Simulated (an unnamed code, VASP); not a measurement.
**Two plane-wave programs on MgO**

Contents of POSCAR:

```
MgO
1.0
    0.0000000000      2.1021086852      2.1967035760
    2.1021086852      0.0000000000      2.1967035760
    2.1021086852      2.1021086852      0.0000000000
Mg O
1 1
Direct
    0.0000000000      0.0000000000      0.0000000000
    0.5000000000      0.5000000000      0.5000000000
```

INCAR.step1

```
ALGO = Normal
EDIFF = 1E-5
ENCUT = 920
GGA = PE
GGA_COMPAT = F
ISMEAR = 0
LASPH = T
LCHARG = F
LREAL = F
LWAVE = T
NBANDS = 15
NELM = 120
PREC = Accurate
SIGMA = 0.05
```

INCAR.step2

```
ALGO = Normal
EDIFF = 1E-6
ENCUT = 920
GGA_COMPAT = F
ISIF = 2
ISMEAR = 0
ISTART = 1
LASPH = T
LCHARG = F
LMIXTAU = T
LREAL = F
LWAVE = F
METAGGA = R2SCAN
NBANDS = 15
NELM = 120
PREC = Accurate
SIGMA = 0.05
```

The input KPOINTS:

```
k-points
0
Gamma
  10 10 10
```

Input for the unnamed code:

```yaml
crystal:
  lattice:
    - [0.0, 2.1021086852, 2.196703576]
    - [2.1021086852, 0.0, 2.196703576]
    - [2.1021086852, 2.1021086852, 0.0]
  atoms:
    - { symbol: Mg, position: [0.0, 0.0, 0.0] }
    - { symbol: O, position: [0.5, 0.5, 0.5] }
basis:
  ecutwfc: 500
kpoints:
  mp_grid: { grid: [10, 10, 10] }
hamiltonian:
  xc: r2scan
scf:
  occupations: { method: gaussian, width: 0.05 }
output:
  forces: true
  stress: true
  eigenvalues: true
```

Change from the starting cell: strain +0.0450 x Voigt [0, 0, 1, 0, 0, 0], atoms carried along.

Alike in both runs: task single point; functional r2SCAN; k mesh 10 × 10 × 10; occupations gaussian, width 0.05 eV; no spin polarisation.

|  | VASP | unnamed code |
| --- | --- | --- |
| version | VASP 6.6.1 | unnamed code |
| potentials or method | VASP PAW PBE potentials, release 64 (Mg_sv, O) | scalar-relativistic, plane waves, PAW |
| plane-wave cutoff (eV) | 920 | 500 |
| valence electrons in the cell | 16 | 16 |

VASP gave:

* gap on the k mesh at the Fermi level (eV): 5.20
* least direct gap on the mesh (eV): 5.20
* pressure (GPa): -5.6
* traceless stress, the component that is largest in VASP (GPa): -4.55

Q: Estimate the unnamed code's values.

A: gap on the k mesh at the Fermi level (eV): 5.18; least direct gap on the mesh (eV): 5.18; pressure (GPa): -6.1; traceless stress, the component that is largest in VASP (GPa): -4.50.

VASP's potentials were made for PBE, not for r2SCAN.

Run times:

- unnamed code: 3.5 s of wall time on 1 thread of an Arm Neoverse V1, started by `dft run input.yaml --threads 1 --pin off --max-ram 2560MiB --backend cpu --events-out ev --progress --plain --runs-dir out`.

Each time is that of a single run on a shared host, so it is rough. A run may also have computed things that aren't shown. The unnamed code was a development build. These times show the scale of the cost.
